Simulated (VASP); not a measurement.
# Al2InN3 (P4mm) in VASP: single point with PBE

Aim: the single point of Al2InN3 with PBE.

Program: VASP 6.6.1. These are calculated values, not measurements. Logs are shortened: lines on timing, memory, paths and dates and some standing lists are left out, and cuts for length are marked.

## Step 1: The cell of the first run

The structure is tetragonal, space group P4mm (No. 99). Conventional cell: a = 3.631 Å, b = 3.631 Å, c = 6.476 Å, α = 90.00°, β = 90.00°, γ = 90.00°. Within 2.5 Å of Al (site symmetry 4mm) lie 5 N at 1.91 to 1.96 Å. Al (site symmetry 4mm) has 4 N at 1.87 Å within 2.5 Å. Within 3.7 Å of In (site symmetry 4mm) lie 8 N at 2.59 to 3.48 Å and 6 Al at 3.06 to 3.42 Å and 4 In at 3.63 Å. Within 2.6 Å of N (site symmetry 4mm) lie 1 Al at 1.91 Å and 4 In at 2.59 Å. Within 2.6 Å of N (site symmetry 2mm) lie 4 Al at 1.87 to 1.96 Å and 4 N at 2.57 Å.

The cell was generated, and may not be a known phase.

## Step 2: Single point, PBE

Contents of INCAR:

```
ALGO = Normal ; EDIFF = 1E-6
ENCUT = 600 ; GGA = PE
GGA_COMPAT = False ; ISIF = 2
ISMEAR = 0 ; LASPH = True
LCHARG = False ; LREAL = False
LWAVE = False ; NBANDS = 26
NELM = 120 ; PREC = Accurate
SIGMA = 0.15
```

Contents of KPOINTS:

```
k-points
0
Gamma
  3 3 2
```

Contents of POSCAR:

```
Al2InN3
1.0
    3.6314426426      0.0000000000      0.0000000000
    0.0000000000      3.6314426426      0.0000000000
    0.0000000000      0.0000000000      6.4755597631
Al In N
2 1 3
Direct
    0.5000000000      0.5000000000      0.6687212445
    0.0000000000      0.0000000000      0.8510862678
    0.0000000000      0.0000000000      0.3236552509
    0.5000000000      0.5000000000      0.3732388541
    0.0000000000      0.5000000000      0.7823087364
    0.5000000000      0.0000000000      0.7823087364
```

Potentials or basis: VASP PAW PBE potentials, release 64 (Al, In_d, N).

The run is started by

```console
$ cat potpaw_PBE.64/Al/POTCAR potpaw_PBE.64/In_d/POTCAR potpaw_PBE.64/N/POTCAR > POTCAR
$ mpirun -np 1 vasp_std > vasp.out
```

OUTCAR:

```text
EDIFF = 1E-6
   ENCUT = 600
   GGA = PE
   ISIF = 2
   ISMEAR = 0
   LASPH = True
   LREAL = False
   NELM = 120
   PREC = Accurate

 ion  position               nearest neighbor table
   1  0.500  0.500  0.669-   4 1.91   5 1.96   6 1.96   6 1.96   5 1.96   2 2.83   2 2.83   2 2.83
                             2 2.83   3 3.40   3 3.40   3 3.40   3 3.40
   2  0.000  0.000  0.851-   5 1.87   6 1.87   5 1.87   6 1.87   1 2.83   1 2.83   1 2.83   1 2.83
                             3 3.06   3 3.42
   3  0.000  0.000  0.324-   4 2.59   4 2.59   4 2.59   4 2.59   2 3.06   1 3.40   1 3.40   1 3.40
                             1 3.40   2 3.42
   4  0.500  0.500  0.373-   1 1.91   3 2.59   3 2.59   3 2.59   3 2.59
   5  0.000  0.500  0.782-   2 1.87   2 1.87   1 1.96   1 1.96
   6  0.500  0.000  0.782-   2 1.87   2 1.87   1 1.96   1 1.96

  LATTYP: Found a simple tetragonal cell.
 ALAT       =     3.6314426426
 C/A-ratio  =     1.7831920811

  Lattice vectors:

 A1 = (   3.6314426426,   0.0000000000,   0.0000000000)
 A2 = (   0.0000000000,   3.6314426426,   0.0000000000)
 A3 = (   0.0000000000,   0.0000000000,   6.4755597631)

Analysis of symmetry for initial positions (statically):
=====================================================================
 Subroutine PRICEL returns:
 Original cell was already a primitive cell.

 Routine SETGRP: Setting up the symmetry group for a
 simple tetragonal supercell.

 Subroutine GETGRP returns: Found  8 space group operations
 (whereof  8 operations were pure point group operations)
 out of a pool of 16 trial point group operations.

The static configuration has the point symmetry C_4v.

Analysis of symmetry for dynamics (positions and initial velocities):
=====================================================================
 Subroutine PRICEL returns:
 Original cell was already a primitive cell.

 Routine SETGRP: Setting up the symmetry group for a
 simple tetragonal supercell.

 Subroutine GETGRP returns: Found  8 space group operations
 (whereof  8 operations were pure point group operations)
 out of a pool of 16 trial point group operations.

The dynamic configuration has the point symmetry C_4v.

 Subroutine INISYM returns: Found  8 space group operations
 (whereof  8 operations are pure point group operations),
 and found     1 'primitive' translations

----------------------------------------------------------------------------------------

                                     Primitive cell

  volume of cell :      85.3956

  direct lattice vectors                    reciprocal lattice vectors
     3.631442643  0.000000000  0.000000000     0.275372654  0.000000000  0.000000000
     0.000000000  3.631442643  0.000000000     0.000000000  0.275372654  0.000000000
     0.000000000  0.000000000  6.475559763     0.000000000  0.000000000  0.154426804

  length of vectors
     3.631442643  3.631442643  6.475559763     0.275372654  0.275372654  0.154426804

  position of ions in fractional coordinates (direct lattice)
     0.500000000  0.500000000  0.668721244
     0.000000000  0.000000000  0.851086268
     0.000000000  0.000000000  0.323655251
     0.500000000  0.500000000  0.373238854
     0.000000000  0.500000000  0.782308736
     0.500000000  0.000000000  0.782308736

  ion indices of the primitive-cell ions
   primitive index   ion index
                 1           1
                 2           2
                 3           3
                 4           4
                 5           5
                 6           6

----------------------------------------------------------------------------------------

 KPOINTS: k-points

Automatic generation of k-mesh.
 Grid dimensions read from file:
 generate k-points for:    3    3    2

 Generating k-lattice:

  Cartesian coordinates                     Fractional coordinates (reciprocal lattice)
     0.091790885  0.000000000  0.000000000     0.333333333  0.000000000  0.000000000
     0.000000000  0.091790885  0.000000000     0.000000000  0.333333333  0.000000000
     0.000000000  0.000000000  0.077213402     0.000000000  0.000000000  0.500000000

  Length of vectors
     0.091790885  0.091790885  0.077213402

  Shift w.r.t. Gamma in fractional coordinates (k-lattice)
     0.000000000  0.000000000  0.000000000

 Subroutine IBZKPT returns following result:
 ===========================================

 Found      6 irreducible k-points:

 Following reciprocal coordinates:
            Coordinates               Weight
  0.000000  0.000000  0.000000      1.000000
  0.333333  0.000000  0.000000      4.000000
  0.333333  0.333333  0.000000      4.000000
  0.000000  0.000000  0.500000      1.000000
  0.333333  0.000000  0.500000      4.000000
  0.333333  0.333333  0.500000      4.000000
   k-points           NKPTS =      6   k-points in BZ     NKDIM =      6   number of bands    NBANDS=     26
   number of dos      NEDOS =    301   number of ions     NIONS =      6
   total plane-waves  NPLWV =  48600
   dimension x,y,z NGX =    30 NGY =   30 NGZ =   54
   dimension x,y,z NGXF=    60 NGYF=   60 NGZF=  108
   ions per type =               2   1   3
   NGX,Y,Z   is equivalent  to a cutoff of  13.73, 13.73, 13.86 a.u.
   NGXF,Y,Z  is equivalent  to a cutoff of  27.47, 27.47, 27.73 a.u.
 SYSTEM =  unknown system
   PREC   = accura    normal or accurate (medium, high low for compatibility)
   ISTART =      0    job   : 0-new  1-cont  2-samecut
   ICHARG =      2    charge: 1-file 2-atom 10-const
   ISPIN  =      1    spin polarized calculation?
   LNONCOLLINEAR =      F non collinear calculations
   LSORBIT =      F    spin-orbit coupling
   LASPH  =      T    aspherical Exc in radial PAW
   ENCUT  =  600.0 eV  44.10 Ry    6.64 a.u.   7.25  7.25 12.93*2*pi/ulx,y,z
   NELM   =    120;   NELMIN=  2; NELMDL= -5     # of ELM steps
   EDIFF  = 0.1E-05   stopping-criterion for ELM
   LREAL  =      F    real-space projection
   EDIFFG = 0.1E-04   stopping-criterion for IOM
   NSW    =      0    number of steps for IOM
   IBRION =     -1    ionic relax: 0-MD 1-quasi-New 2-CG
   NFREE  =      0    steps in history (QN), initial steepest desc. (CG)
   ISIF   =      2    stress and relaxation
   ISYM   =      2    0-nonsym 1-usesym 2-fastsym
   POTIM  = 0.5000    time-step for ionic-motion
   TEBEG  =    0.0;   TEEND  =   0.0 temperature during run
   PSTRESS=    0.0 pullay stress
   NELECT =      34.0000    total number of electrons
   NUPDOWN=      -1.0000    fix difference up-down
   EMIN   =  10.00;   EMAX   =-10.00  energy-range for DOS
   EFERMI =   0.00;   METHOD = LEGACY
   ISMEAR =     0;   SIGMA  =   0.15  broadening in eV -4-tet -1-fermi 0-gaus
   EFERMI_NEDOS =   21; number of points for ismear=-14 and -15
   IALGO  =     38    algorithm
   IMIX   =      4    mixing-type and parameters
     AMIX     =   0.40;   BMIX     =  1.00
     AMIX_MAG =   1.60;   BMIX_MAG =  1.00
  volume/ion in A,a.u.               =      14.23        96.05
  Fermi-wavevector in a.u.,A,eV,Ry     =   1.204359  2.275908 19.734981  1.450480
  Thomas-Fermi vector in A             =   2.340086
   LORBIT       =      0    0 simple, 1 ext, 2 COOP (PROOUT), +10 PAW based schemes
   GGA     = PE    functional components
   LHFCALC =     F    Hartree Fock is set to
   AEXX    =    0.0000 exact exchange contribution
   IVDW    =     0    specifies the selected vdW correction
   LEPSILON=     F    determine dielectric tensor
   LRPA    =     F    only Hartree local field effects (RPA)
 non-spin polarized calculation
 Gauss-broadening in eV      SIGMA  =   0.15
  energy-cutoff  :      600.00
  volume of cell :       85.40
 maximum number of plane-waves:      2860
 NGX is ok and might be reduce to    30

 number of electron      33.9999994 magnetization

 Free energy of the ion-electron system (eV)
  ---------------------------------------------------
  ext. energy  EPLUGINS =         0.00000000
  ---------------------------------------------------
  free energy    TOTEN  =       -35.54805506 eV

  energy without entropy =      -35.51481878  energy(sigma->0) =      -35.53143692

 E-fermi :   5.3691     XC(G=0): -10.0308

 val. band max:        5.0274507291   @ k =   0.3333   0.3333   0.5000
 cond. band min:       5.4488823830   @ k =   0.3333   0.3333   0.0000
 fundamental gap:      0.4214316539
 Fermi energy:         5.3691279356

 k-point     1 :       0.0000    0.0000    0.0000
  band No.  band energies     occupation
      1     -10.8356      2.00000
      2      -9.2052      2.00000
      3      -8.8544      2.00000
      4      -8.8544      2.00000
      5      -8.8172      2.00000
      6      -8.6406      2.00000
[... 18 lines left out ...]
     25      14.2647      0.00000
     26      14.2707      0.00000

 k-point     2 :       0.3333    0.0000    0.0000
  band No.  band energies     occupation
      1     -10.0194      2.00000
      2      -9.0550      2.00000
      3      -8.9120      2.00000
      4      -8.8493      2.00000
      5      -8.7357      2.00000
      6      -8.7072      2.00000
[... 18 lines left out ...]
     25      14.2756      0.00000
     26      15.0134      0.00000

 k-point     3 :       0.3333    0.3333    0.0000
  band No.  band energies     occupation
      1      -9.3848      2.00000
      2      -9.0837      2.00000
      3      -8.9155      2.00000
      4      -8.8969      2.00000
      5      -8.8786      2.00000
      6      -8.6558      2.00000
[... 18 lines left out ...]
     25      14.1503      0.00000
     26      14.6384      0.00000

 k-point     4 :       0.0000    0.0000    0.5000
  band No.  band energies     occupation
      1     -10.8189      2.00000
      2      -9.1999      2.00000
      3      -8.8546      2.00000
      4      -8.8546      2.00000
      5      -8.8168      2.00000
      6      -8.6406      2.00000
[... 18 lines left out ...]
     25      14.1403      0.00000
     26      15.2869      0.00000

 k-point     5 :       0.3333    0.0000    0.5000
  band No.  band energies     occupation
      1     -10.0062      2.00000
      2      -9.0495      2.00000
      3      -8.9157      2.00000
      4      -8.8495      2.00000
      5      -8.7345      2.00000
      6      -8.7072      2.00000
[... 18 lines left out ...]
     25      14.6031      0.00000
     26      15.4411      0.00000

 k-point     6 :       0.3333    0.3333    0.5000
  band No.  band energies     occupation
      1      -9.3816      2.00000
      2      -9.0710      2.00000
      3      -8.9368      2.00000
      4      -8.9068      2.00000
      5      -8.8634      2.00000
      6      -8.6548      2.00000
[... 18 lines left out ...]
     25      13.4136      0.00000
     26      15.5390      0.00000

------------------------ aborting loop because EDIFF is reached ----------------------------------------

  FORCE on cell =-STRESS in cart. coord.  units (eV):
  Direction    XX          YY          ZZ          XY          YZ          ZX
  --------------------------------------------------------------------------------------
  -------------------------------------------------------------------------------------
  Total       -0.1475630     -0.1475630      0.2573893      0.0000000      0.0000000      0.0000000
  in kB       -2.7685504     -2.7685504      4.8290917      0.0000000      0.0000000      0.0000000
  external PRESSURE =      -0.2360031 kB  Pullay stress =       0.0000000 kB

 VOLUME and BASIS-vectors are now :
 -----------------------------------------------------------------------------
  energy-cutoff  :      600.00
  volume of cell :       85.40
      direct lattice vectors                 reciprocal lattice vectors
     3.631442643  0.000000000  0.000000000     0.275372654  0.000000000  0.000000000
     0.000000000  3.631442643  0.000000000     0.000000000  0.275372654  0.000000000
     0.000000000  0.000000000  6.475559763     0.000000000  0.000000000  0.154426804

 POSITION                                       TOTAL-FORCE (eV/Angst)
 -----------------------------------------------------------------------------------
      1.81572      1.81572      4.33034        -0.000000      0.000000     -0.036177
      0.00000      0.00000      5.51126        -0.000000     -0.000000     -0.025738
      0.00000      0.00000      2.09585        -0.000000     -0.000000      0.012529
      1.81572      1.81572      2.41693        -0.000000     -0.000000      0.013362
      0.00000      1.81572      5.06589        -0.000000     -0.000000      0.018012
      1.81572      0.00000      5.06589         0.000000     -0.000000      0.018012
 -----------------------------------------------------------------------------------
    total drift:                                0.000000      0.000000     -0.000310

  FREE ENERGIE OF THE ION-ELECTRON SYSTEM (eV)
  ---------------------------------------------------
  free  energy   TOTEN  =       -35.5480550577 eV

  energy  without entropy=      -35.5148187831  energy(sigma->0) =      -35.53143692
```

Wall time 30 s (1 thread of Intel Xeon (Emerald Rapids), shared host); peak memory 0.21 GiB.

What came out:

```
Free energy            : -35.5481 eV
Pressure               : 0.0 GPa
Largest force          : 0.036 eV/Å
Band gap on the k mesh : zero (bands 17 and 18 overlap by 0.51 eV)
```

Forces in eV/Å, atoms in the order of the input:
```
Al   0.000  0.000 -0.036
Al   0.000  0.000 -0.026
In   0.000  0.000  0.013
N    0.000  0.000  0.013
N    0.000  0.000  0.018
N    0.000  0.000  0.018
```

Stress tensor (GPa, compression positive):
```
-0.28  0.00  0.00
 0.00 -0.28  0.00
 0.00  0.00  0.48
```

Caveat: the k points lie up to 0.58 Å⁻¹ apart, too coarse for converged energies and pressures of a metal; semilocal functionals underestimate gaps, and a narrow one can read as zero; spin-orbit coupling is left out, which moves the levels of the heavy elements.

The gap in the log of VASP goes by the Fermi energy; the results here count the filled bands.